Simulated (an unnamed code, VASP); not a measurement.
## WCF in VASP and in the unnamed code

INCAR

```
  PREC = Accurate
  ENCUT = 600
  EDIFF = 1E-6
  ISMEAR = 0
  SIGMA = 0.1
  LREAL = F
  LASPH = T
  NELM = 200
  ALGO = Normal
  ISIF = 2
  LWAVE = F
  LCHARG = F
  ISPIN = 2
  MAGMOM = 0.68 0.68 -0.16 -0.16 0.01 0.01
  LORBIT = 11
  LMAXMIX = 4
  GGA = PE
  NBANDS = 38
  GGA_COMPAT = F
```

File KPOINTS:

```
Automatic mesh
0
Gamma
  6 6 4
```

POSCAR

```
WCF
1.0
    3.8349232400      0.0000000000      0.0000000000
   -1.9174616200      3.3211409400      0.0000000000
    0.0000000000      0.0000000000      6.9396526900
W C F
2 2 2
Direct
    0.3333333300      0.6666666700      0.2500000000
    0.6666666700      0.3333333300      0.7500000000
    0.3333333300      0.6666666700      0.7500000000
    0.6666666700      0.3333333300      0.2500000000
    0.0000000000      0.0000000000      0.0000000000
    0.0000000000      0.0000000000      0.5000000000
```

Input for the unnamed code:

```yaml
crystal:
  lattice:
    - [3.83492324, 0.0, 0.0]
    - [-1.91746162, 3.32114094, 0.0]
    - [0.0, 0.0, 6.93965269]
  atoms:
    - { symbol: W, position: [0.33333333, 0.66666667, 0.25] }
    - { symbol: W, position: [0.66666667, 0.33333333, 0.75] }
    - { symbol: C, position: [0.33333333, 0.66666667, 0.75] }
    - { symbol: C, position: [0.66666667, 0.33333333, 0.25] }
    - { symbol: F, position: [0.0, 0.0, 0.0] }
    - { symbol: F, position: [0.0, 0.0, 0.5] }
basis:
  ecutwfc: 420
kpoints:
  mp_grid: { grid: [6, 6, 4] }
hamiltonian:
  xc: pbe
scf:
  occupations: { method: gaussian, width: 0.1 }
  lower_state_search: "off"
output:
  forces: true
  stress: true
  eigenvalues: true
  populations: true
magnetization:
  spin_polarized: true
```

Change from the starting cell: species swapped into the SrBiAu type (P6_3/mmc, No. 194).

Alike in both runs: task single point; functional PBE; k mesh 6 × 6 × 4; occupations gaussian, width 0.1 eV; collinear spin.

|  | VASP | unnamed code |
| --- | --- | --- |
| version | VASP 6.6.1 | unnamed code |
| potentials or method | VASP PAW PBE potentials, release 64 (W_sv, C, F) | scalar-relativistic, plane waves, PAW |
| plane-wave cutoff (eV) | 600 | 420 |
| valence electrons in the cell | 50 | 50 |

```csv
,VASP,unnamed code,unnamed code less VASP
gap on the k mesh at the Fermi level (eV),none,none,-
net moment per atom (μB),0.30,0.30,0.000
size of the moment on the site where the two differ most (μB),0.91,0.62,-0.289
```

Site moments also hang on the region over which each program counts them. A gap of «none» marks a metal or a gap that the smearing closes. The functional is the same, so the differences come from potentials, cutoffs and numerics. The unnamed code's warnings: no starting moments.

Neither program's run includes spin-orbit coupling.

How long it took:

|  | VASP | unnamed code |
| --- | --- | --- |
| wall time | not given | 5.1 s |
| run on | 1 core | 1 thread |
| processor | Intel Xeon 8259CL | Intel Xeon 6975P-C (Granite Rapids) |
| launch command | `mpirun -np 1 vasp_std > vasp.out` | `dft run input.yaml --threads 1 --pin off --max-ram 2048MiB --backend cpu --events-out ev --progress --plain --runs-dir out` |

Each time is that of a single run on a host shared with other jobs, which can slow it. A run may also have computed things that aren't shown. The unnamed code was a development build.
